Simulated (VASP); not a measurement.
## ThS: single point with LDA

Crystal: ThS.

```
Th S
1.0
     4.36572    0.00000    0.00000
    -2.18286    3.78083    0.00000
     0.00000    0.00000    6.08475
Th S
2 2
Direct
  0.00000 0.00000 0.00000
  0.00000 0.00000 0.50000
  0.33333 0.66667 0.25000
  0.66667 0.33333 0.75000
```

```
Program                : VASP 6.6.1
Task                   : single point
Functional             : LDA
Potentials or basis    : VASP PAW LDA potentials, release 64 (Th, S)
Cutoff                 : 520 eV
k mesh                 : 6 × 6 × 4
Occupations            : gaussian, width 0.05 eV
Spin                   : no spin polarisation
Dipole correction      : no
Further INCAR settings : ALGO = Normal; EDIFF = 1e-06; NBANDS = 26
```

* Pressure: -3.6 GPa
* Band gap on the k mesh: zero (bands 18 and 19 overlap by 1.44 eV)

Stress tensor (GPa, compression positive):
```
-10.76   0.00   0.00
  0.00 -10.76   0.00
  0.00   0.00  10.67
```

Levels at points of the mesh, in eV from the Fermi level:
| k point | band 15 | band 16 | band 17 | band 18 | band 19 | band 20 | band 21 | band 22 |
| --- | --- | --- | --- | --- | --- | --- | --- | --- |
| (0.00, 0.00, 0.00) | -3.58 | -3.23 | -1.74 | -0.78 | -0.78 | 0.49 | 0.75 | 0.75 |
| (0.50, 0.00, 0.00) | -3.55 | -3.53 | -1.91 | 0.66 | 0.70 | 1.10 | 1.11 | 1.59 |
| (0.00, 0.00, 0.50) | -4.68 | -4.68 | 0.28 | 0.28 | 0.28 | 0.28 | 0.99 | 0.99 |
| (0.50, 0.00, 0.50) | -3.85 | -3.85 | 0.20 | 0.20 | 1.13 | 1.13 | 1.23 | 1.23 |

Run time: 43 s on 1 thread of Intel(R) Xeon(R) Platinum 8259CL CPU @ 2.50GHz (Skylake/Cascade Lake), on a shared host, peak memory 0.21 GiB.

Caveat: the stress differs along the axes, from -11 to 11 GPa; spin-orbit coupling is left out, which moves the levels of the heavy elements.
